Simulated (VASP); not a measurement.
Wanted: the native input for a VASP 6.6.1 run.

| Item | Value |
| --- | --- |
| Task | single point |
| Functional | PBE |
| Potentials or basis | VASP PAW PBE potentials, release 64 (Ni, O) |
| Cutoff | 600 eV |
| k mesh | 13 × 13 × 13 |
| Occupations | fermi-dirac, width 0.0612256 eV |
| Spin | no spin polarisation |
| Dipole correction | no |
| Further INCAR settings | ALGO = Normal; EDIFF = 1e-06; NBANDS = 20 |

The structure of Ni2O (antifluorite type) lies in POSCAR:

```
Ni2O
1.0
    0.0000000000      2.5103363534      2.5103363534
    2.5103363534      0.0000000000      2.5103363534
    2.5103363534      2.5103363534      0.0000000000
Ni O
2 1
Direct
    0.2500000000      0.2500000000      0.2500000000
    0.7500000000      0.7500000000      0.7500000000
    0.0000000000      0.0000000000      0.0000000000
```

One way to write it, as run:

INCAR

```
SYSTEM = Ni2O
PREC = Accurate ; ENCUT = 600
EDIFF = 1E-6 ; ISMEAR = -1
SIGMA = 0.06122561905347299 ; LREAL = .FALSE.
LASPH = .TRUE. ; NELM = 120
ALGO = Normal ; ISIF = 2
LWAVE = .FALSE. ; LCHARG = .FALSE.
GGA = PE ; NBANDS = 20
GGA_COMPAT = .FALSE.
```

KPOINTS

```
regular mesh
0
G
  13 13 13
  0 0 0
```

Potentials or basis: VASP PAW PBE potentials, release 64 (Ni, O).

Run with:

```bash
$ cat potpaw_PBE.64/Ni/POTCAR potpaw_PBE.64/O/POTCAR > POTCAR
$ mpirun -np 1 vasp_std > vasp.out
```

Results of the run:

The pressure is -0.1 GPa and the band gap on the k mesh is zero (bands 13 and 14 overlap by 0.37 eV).

Caveat: the run has no spin polarisation.

Run time: 2.6 min on 1 thread of Intel(R) Xeon(R) Processor (Emerald Rapids) (shared host), peak memory 0.2 GiB.
